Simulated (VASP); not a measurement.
Bi, 1 atom in the cell. The structure is cubic, space group Fm-3m (No. 225). The conventional cell has a = 5.032 Å, b = 5.032 Å, c = 5.032 Å, α = 90.00°, β = 90.00°, γ = 90.00°. Bi (site symmetry m-3m) has 12 Bi at 3.56 Å within 4.7 Å. This isn't the form of Bi at room conditions, which is rhombohedral.

```yaml
Program: VASP 6.6.1
Task: relaxation of cell and atoms
Functional: RPBE
Potentials_or_basis: VASP PAW PBE potentials, release 64 (Bi_d)
Cutoff: 500 eV
k_mesh: 11 × 11 × 11
Occupations: fermi-dirac, width 0.1 eV
Spin: no spin polarisation
Dipole_correction: no
Further_INCAR_settings: ALGO = Normal; EDIFF = 1e-07; IBRION = 2; EDIFFG = -0.01; NSW = 80; ISIF = 3
```

Potentials or basis: VASP PAW PBE potentials, release 64 (Bi_d).

Command:

```console
$ cat potpaw_PBE.64/Bi_d/POTCAR > POTCAR
$ mpirun -np 1 vasp_std > vasp.out
```

Hardware: 1 thread of Intel Xeon 8481C, on a shared host.

Problem. How long does it take, and how much memory?

Solution. Wall time 66 s on 1 thread of Intel Xeon 8481C, on a shared host, peak memory 0.17 GiB. Counts: scf iterations 33, k points 56, ion steps 3.
